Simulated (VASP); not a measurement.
# Ta (R-3m) in VASP: further runs

The runs below take Ta through single point, with LDA.

All numbers are computed with VASP 6.6.1; they aren't measurements. Logs are shortened: lines on timing, memory, paths and dates and some standing lists are left out, and cuts for length are marked.

### Step 1. The cell of the first run

Symmetry: R-3m, No. 166, trigonal system. The conventional cell has a = 5.884 Å, b = 5.884 Å, c = 1.802 Å, α = 90.00°, β = 90.00°, γ = 120.00°. Within 2.4 Å of Ta (site symmetry -3m) lie 2 Ta at 1.80 Å.

### Step 2. Single point, LDA

INCAR

```
  ALGO = Fast
  EDIFF = 1E-6
  ENCUT = 520
  ISIF = 2
  ISMEAR = 0
  LASPH = True
  LCHARG = False
  LREAL = False
  LWAVE = False
  NBANDS = 12
  NELM = 80
  PREC = Accurate
  SIGMA = 0.15
```

KPOINTS

```
k-points
0
Gamma
  22 22 22
```

POSCAR

```
Ta
1.0
   -2.4272295031      1.7337353594      1.7337353594
    1.7337353594     -2.4272295031      1.7337353594
    1.7337353594      1.7337353594     -2.4272295031
Ta
1
Direct
    0.0000000000      0.0000000000      0.0000000000
```

Potentials or basis: VASP PAW LDA potentials, release 64 (Ta_pv).

Run with:

```sh
$ cat potpaw_LDA.64/Ta_pv/POTCAR > POTCAR
$ mpirun -np 1 vasp_std > vasp.out
```

OUTCAR:

```text
EDIFF = 1E-6
   ENCUT = 520
   ISIF = 2
   ISMEAR = 0
   LASPH = True
   LREAL = False
   NELM = 80
   PREC = Accurate

 ion  position               nearest neighbor table
   1  0.000  0.000  0.000-

  LATTYP: Found a trigonal (rhomboedric) cell.
 ALAT       =     3.4500898037
 COS(alpha) =    -0.4545454545

  Lattice vectors:

 A1 = (  -2.4272295031,   1.7337353594,   1.7337353594)
 A2 = (   1.7337353594,  -2.4272295031,   1.7337353594)
 A3 = (   1.7337353594,   1.7337353594,  -2.4272295031)

Analysis of symmetry for initial positions (statically):
=====================================================================
 Subroutine PRICEL returns:
 Original cell was already a primitive cell.

 Routine SETGRP: Setting up the symmetry group for a
 trigonal (rhombohedral) supercell.

 Subroutine GETGRP returns: Found 12 space group operations
 (whereof 12 operations were pure point group operations)
 out of a pool of 12 trial point group operations.

The static configuration has the point symmetry D_3d.

Analysis of symmetry for dynamics (positions and initial velocities):
=====================================================================
 Subroutine PRICEL returns:
 Original cell was already a primitive cell.

 Routine SETGRP: Setting up the symmetry group for a
 trigonal (rhombohedral) supercell.

 Subroutine GETGRP returns: Found 12 space group operations
 (whereof 12 operations were pure point group operations)
 out of a pool of 12 trial point group operations.

The dynamic configuration has the point symmetry D_3d.

 Subroutine INISYM returns: Found 12 space group operations
 (whereof 12 operations are pure point group operations),
 and found     1 'primitive' translations

----------------------------------------------------------------------------------------

                                     Primitive cell

  volume of cell :      18.0104

  direct lattice vectors                    reciprocal lattice vectors
    -2.427229503  1.733735359  1.733735359     0.160219249  0.400548123  0.400548123
     1.733735359 -2.427229503  1.733735359     0.400548123  0.160219249  0.400548123
     1.733735359  1.733735359 -2.427229503     0.400548123  0.400548123  0.160219249

  length of vectors
     3.450089804  3.450089804  3.450089804     0.588683112  0.588683112  0.588683112

  position of ions in fractional coordinates (direct lattice)
     0.000000000  0.000000000  0.000000000

  ion indices of the primitive-cell ions
   primitive index   ion index
                 1           1

----------------------------------------------------------------------------------------

 KPOINTS: k-points

Automatic generation of k-mesh.
 Grid dimensions read from file:
 generate k-points for:   22   22   22

 Generating k-lattice:

  Cartesian coordinates                     Fractional coordinates (reciprocal lattice)
     0.007282693  0.018206733  0.018206733     0.045454545  0.000000000  0.000000000
     0.018206733  0.007282693  0.018206733     0.000000000  0.045454545  0.000000000
     0.018206733  0.018206733  0.007282693     0.000000000  0.000000000  0.045454545

  Length of vectors
     0.026758323  0.026758323  0.026758323

  Shift w.r.t. Gamma in fractional coordinates (k-lattice)
     0.000000000  0.000000000  0.000000000

 Subroutine IBZKPT returns following result:
 ===========================================

 Found   1024 irreducible k-points:

 Following reciprocal coordinates:
            Coordinates               Weight
  0.000000  0.000000  0.000000      1.000000
  0.045455  0.000000  0.000000      6.000000
  0.090909  0.000000  0.000000      6.000000
  0.136364 -0.000000  0.000000      6.000000
  0.181818  0.000000  0.000000      6.000000
  0.227273  0.000000 -0.000000      6.000000
[... 16 lines left out ...]
  0.500000  0.045455  0.000000     12.000000
 -0.454545  0.045455  0.000000     12.000000
 [... further k-points ...]
   k-points           NKPTS =   1024   k-points in BZ     NKDIM =   1024   number of bands    NBANDS=     12
   number of dos      NEDOS =    301   number of ions     NIONS =      1
   total plane-waves  NPLWV =  21952
   dimension x,y,z NGX =    28 NGY =   28 NGZ =   28
   dimension x,y,z NGXF=    56 NGYF=   56 NGZF=   56
   ions per type =               1
   NGX,Y,Z   is equivalent  to a cutoff of  13.49, 13.49, 13.49 a.u.
   NGXF,Y,Z  is equivalent  to a cutoff of  26.98, 26.98, 26.98 a.u.
 SYSTEM =  unknown system
   PREC   = accura    normal or accurate (medium, high low for compatibility)
   ISTART =      0    job   : 0-new  1-cont  2-samecut
   ICHARG =      2    charge: 1-file 2-atom 10-const
   ISPIN  =      1    spin polarized calculation?
   LNONCOLLINEAR =      F non collinear calculations
   LSORBIT =      F    spin-orbit coupling
   LASPH  =      T    aspherical Exc in radial PAW
   ENCUT  =  520.0 eV  38.22 Ry    6.18 a.u.   6.41  6.41  6.41*2*pi/ulx,y,z
   NELM   =     80;   NELMIN=  2; NELMDL= -5     # of ELM steps
   EDIFF  = 0.1E-05   stopping-criterion for ELM
   LREAL  =      F    real-space projection
   EDIFFG = 0.1E-04   stopping-criterion for IOM
   NSW    =      0    number of steps for IOM
   IBRION =     -1    ionic relax: 0-MD 1-quasi-New 2-CG
   NFREE  =      0    steps in history (QN), initial steepest desc. (CG)
   ISIF   =      2    stress and relaxation
   ISYM   =      2    0-nonsym 1-usesym 2-fastsym
   POTIM  = 0.5000    time-step for ionic-motion
   TEBEG  =    0.0;   TEEND  =   0.0 temperature during run
   PSTRESS=    0.0 pullay stress
   NELECT =      11.0000    total number of electrons
   NUPDOWN=      -1.0000    fix difference up-down
   EMIN   =  10.00;   EMAX   =-10.00  energy-range for DOS
   EFERMI =   0.00;   METHOD = LEGACY
   ISMEAR =     0;   SIGMA  =   0.15  broadening in eV -4-tet -1-fermi 0-gaus
   EFERMI_NEDOS =   21; number of points for ismear=-14 and -15
   IALGO  =     68    algorithm
   IMIX   =      4    mixing-type and parameters
     AMIX     =   0.40;   BMIX     =  1.00
     AMIX_MAG =   1.60;   BMIX_MAG =  1.00
  volume/ion in A,a.u.               =      18.01       121.54
  Fermi-wavevector in a.u.,A,eV,Ry     =   1.388988  2.624806 26.249534  1.929286
  Thomas-Fermi vector in A             =   2.513061
   LORBIT       =      0    0 simple, 1 ext, 2 COOP (PROOUT), +10 PAW based schemes
   GGA     = CA    functional components
   LHFCALC =     F    Hartree Fock is set to
   AEXX    =    0.0000 exact exchange contribution
   IVDW    =     0    specifies the selected vdW correction
   LEPSILON=     F    determine dielectric tensor
   LRPA    =     F    only Hartree local field effects (RPA)
 non-spin polarized calculation
 RMM-DIIS sequential band-by-band and
 Gauss-broadening in eV      SIGMA  =   0.15
  energy-cutoff  :      520.00
  volume of cell :       18.01
 maximum number of plane-waves:       503
 NGX is ok and might be reduce to    28

 number of electron      11.0000001 magnetization

 Free energy of the ion-electron system (eV)
  ---------------------------------------------------
  ext. energy  EPLUGINS =         0.00000000
  ---------------------------------------------------
  free energy    TOTEN  =        -4.21454942 eV

  energy without entropy =       -4.20848227  energy(sigma->0) =       -4.21151585

 E-fermi :   5.3873     XC(G=0): -12.2642

 val. band max:        5.3817201788   @ k =  -0.4091   0.4545   0.2273
 cond. band min:       5.3885153627   @ k =  -0.1818   0.2727   0.1818
 fundamental gap:      0.0067951839
 Fermi energy:         5.3873416679

 k-point     1 :       0.0000    0.0000    0.0000
  band No.  band energies     occupation
      1     -30.4201      2.00000
      2     -30.4201      2.00000
      3     -20.6530      2.00000
      4      -2.8758      2.00000
      5       2.0166      2.00000
      6       2.9333      2.00000
      7       2.9333      2.00000
      8      13.9118      0.00000
      9      20.7889      0.00000
     10      21.3470      0.00000
     11      21.3470      0.00000
     12      21.6745      0.00000

 k-point     2 :       0.0455    0.0000    0.0000
  band No.  band energies     occupation
      1     -30.3660      2.00000
      2     -30.3646      2.00000
      3     -21.2925      2.00000
      4      -2.7176      2.00000
      5       2.7726      2.00000
      6       3.0069      2.00000
      7       3.0377      2.00000
      8      14.0491      0.00000
      9      19.0741      0.00000
     10      19.1238      0.00000
     11      20.7244      0.00000
     12      23.2358      0.00000

 k-point     3 :       0.0909    0.0000    0.0000
  band No.  band energies     occupation
      1     -30.2056      2.00000
      2     -30.2001      2.00000
      3     -22.9748      2.00000
      4      -2.2965      2.00000
      5       3.2278      2.00000
      6       3.3494      2.00000
      7       4.8532      2.00000
      8      14.4580      0.00000
      9      16.2845      0.00000
     10      16.3909      0.00000
     11      20.5349      0.00000
     12      23.9402      0.00000
[... 286 lines left out ...]
 k-point    23 :       0.5000    0.0455    0.0000
  band No.  band energies     occupation
      1     -38.4439      2.00000
      2     -27.0617      2.00000
      3     -27.0009      2.00000
      4      -1.4025      2.00000
      5      -0.8117      2.00000
      6       8.9891      0.00000
      7       9.3362      0.00000
      8      11.4878      0.00000
      9      13.4073      0.00000
     10      17.8137      0.00000
     11      18.4135      0.00000
     12      22.1454      0.00000

 k-point    24 :      -0.4545    0.0455    0.0000
  band No.  band energies     occupation
      1     -37.6550      2.00000
      2     -27.3334      2.00000
      3     -27.2708      2.00000
      4      -0.6161      2.00000
      5       0.0311      2.00000
      6       7.3441      0.00000
      7       8.4787      0.00000
      8      10.4772      0.00000
      9      15.5943      0.00000
     10      17.9846      0.00000
     11      19.1714      0.00000
     12      21.8822      0.00000

 [... further k-points ...]

------------------------ aborting loop because EDIFF is reached ----------------------------------------

  FORCE on cell =-STRESS in cart. coord.  units (eV):
  Direction    XX          YY          ZZ          XY          YZ          ZX
  --------------------------------------------------------------------------------------
  -------------------------------------------------------------------------------------
  Total       17.7941994     17.7941994     17.7941994     21.0277325     21.0277325     21.0277325
  in kB     1582.9488515   1582.9488515   1582.9488515   1870.5997471   1870.5997471   1870.5997471
  external PRESSURE =    1582.9488515 kB  Pullay stress =       0.0000000 kB

 VOLUME and BASIS-vectors are now :
 -----------------------------------------------------------------------------
  energy-cutoff  :      520.00
  volume of cell :       18.01
      direct lattice vectors                 reciprocal lattice vectors
    -2.427229503  1.733735359  1.733735359     0.160219249  0.400548123  0.400548123
     1.733735359 -2.427229503  1.733735359     0.400548123  0.160219249  0.400548123
     1.733735359  1.733735359 -2.427229503     0.400548123  0.400548123  0.160219249

 POSITION                                       TOTAL-FORCE (eV/Angst)
 -----------------------------------------------------------------------------------
      0.00000      0.00000      0.00000         0.000000      0.000000      0.000000
 -----------------------------------------------------------------------------------
    total drift:                               -0.000000     -0.000000      0.000000

  FREE ENERGIE OF THE ION-ELECTRON SYSTEM (eV)
  ---------------------------------------------------
  free  energy   TOTEN  =        -4.2145494180 eV

  energy  without entropy=       -4.2084822722  energy(sigma->0) =       -4.21151585
```

Run time: 2 min. Hardware: 1 thread of Intel Xeon 6975P-C (Granite Rapids), shared host; peak memory 0.32 GiB.

Results:

- Free energy: -4.2145 eV
- Pressure: 158.3 GPa
- Band gap on the k mesh: zero (an odd number of electrons rules out a gap without spin polarisation)

Caveat: atoms lie so close that the PAW spheres overlap strongly, which falsifies energies and pressures; the cell stands under pressure; spin-orbit coupling is left out, which moves the levels of the heavy elements.

### Step 3. Single point, LDA

INCAR

```
SYSTEM = Ta
PREC     = Accurate       ! precision mode
ENCUT    = 520            ! plane-wave cutoff, eV
EDIFF    = 1E-7           ! SCF threshold, eV
ISMEAR   = 0              ! smearing method
SIGMA    = 0.15           ! smearing width, eV
LREAL    = .False.        ! projectors in reciprocal space
LASPH    = .True.         ! aspherical terms in the spheres
NELM     = 80             ! most SCF steps
ALGO     = Fast           ! electronic algorithm
ISIF     = 2              ! what is computed and relaxed
LWAVE    = .False.        ! write WAVECAR
LCHARG   = .False.        ! write CHGCAR
GGA      = CA             ! functional
NBANDS   = 12             ! bands
```

KPOINTS

```
regular mesh
0
Gamma
  22 22 22
  0 0 0
```

POSCAR

```
Ta
1.0
   -2.0299059403      1.6720501819      1.6720501819
    1.6720501819     -2.0299059403      1.6720501819
    1.6720501819      1.6720501819     -2.0299059403
Ta
1
Direct
    0.0000000000      0.0000000000      0.0000000000
```

Potentials or basis: VASP PAW LDA potentials, release 64 (Ta_pv).

Run with:

```sh
$ cat potpaw_LDA.64/Ta_pv/POTCAR > POTCAR
$ mpirun -np 1 vasp_std > vasp.out
```

Run time: 62 s. Hardware: 1 thread of Intel Xeon 6975P-C (Granite Rapids), shared host; peak memory 0.31 GiB.

The run converged. Its results:

```yaml
Free_energy: -11.8623 eV
Pressure: 15.4 GPa
Band_gap_on_the_k_mesh: zero (an odd number of electrons rules out a gap without spin polarisation)
```

Stress tensor (GPa, compression positive):
```
15.43 37.65 37.65
37.65 15.43 37.65
37.65 37.65 15.43
```

Levels at points of the mesh, in eV from the Fermi level:
```tsv
k point	band 3	band 4	band 5	band 6	band 7	band 8	band 9	band 10
(0.00, 0.00, 0.00)	-31.65	-7.92	-3.22	-0.20	-0.20	7.07	7.07	11.11
(0.50, 0.00, 0.00)	-33.27	-4.60	-2.24	2.50	2.53	3.61	6.30	10.95
(0.50, 0.50, 0.00)	-31.68	-4.92	-3.50	-0.03	4.66	7.11	7.62	8.13
(0.50, 0.50, 0.50)	-33.58	-4.51	-4.51	4.48	4.48	8.15	8.15	8.17
```

Caveat: the cell stands under pressure; spin-orbit coupling is left out, which moves the levels of the heavy elements.

### Step 4. Single point, LDA

INCAR

```
SYSTEM = Ta
ALGO = Fast
EDIFF = 1E-6
ENCUT = 520
GGA = CA
ISIF = 2
ISMEAR = 0
LASPH = .True.
LCHARG = .False.
LREAL = .False.
LWAVE = .False.
NBANDS = 12
NELM = 80
PREC = Accurate
SIGMA = 0.15
```

KPOINTS

```
k-points
0
Gamma
  22 22 22
  0 0 0
```

POSCAR

```
Ta
1.0
   -1.2713336026      1.6738407664      1.6738407664
    1.6738407664     -1.2713336026      1.6738407664
    1.6738407664      1.6738407664     -1.2713336026
Ta
1
Direct
    0.0000000000      0.0000000000      0.0000000000
```

Run with:

```sh
$ cat potpaw_LDA.64/Ta_pv/POTCAR > POTCAR
$ mpirun -np 1 vasp_std > vasp.out
```

It took 54 s on 1 thread of Intel Xeon 6975P-C (Granite Rapids), shared host; peak memory 0.3 GiB.

It converged, with:

* Free energy: -12.3612 eV
* Pressure: 1.9 GPa
* Band gap on the k mesh: zero (an odd number of electrons rules out a gap without spin polarisation)

Stress tensor (GPa, compression positive):
```
  1.92 -12.64 -12.64
-12.64   1.92 -12.64
-12.64 -12.64   1.92
```

Levels at points of the mesh, in eV from the Fermi level:
| k point | band 2 | band 3 | band 4 | band 5 | band 6 | band 7 | band 8 | band 9 | band 10 | band 11 |
| --- | --- | --- | --- | --- | --- | --- | --- | --- | --- | --- |
| (0.00, 0.00, 0.00) | -32.80 | -32.80 | -7.86 | -2.01 | -2.01 | 4.29 | 5.60 | 5.60 | 13.65 | 14.09 |
| (0.50, 0.00, 0.00) | -33.00 | -32.73 | -4.40 | -2.06 | 0.50 | 3.83 | 4.41 | 5.96 | 11.75 | 13.66 |
| (0.50, 0.50, 0.00) | -33.96 | -32.78 | -4.55 | -1.96 | 3.42 | 3.62 | 3.90 | 8.99 | 9.22 | 13.61 |
| (0.50, 0.50, 0.50) | -34.16 | -33.70 | -3.81 | -3.81 | 0.93 | 7.44 | 9.12 | 9.12 | 10.59 | 10.59 |

Caveat: spin-orbit coupling is left out, which moves the levels of the heavy elements.

[end of part 1 of 2]
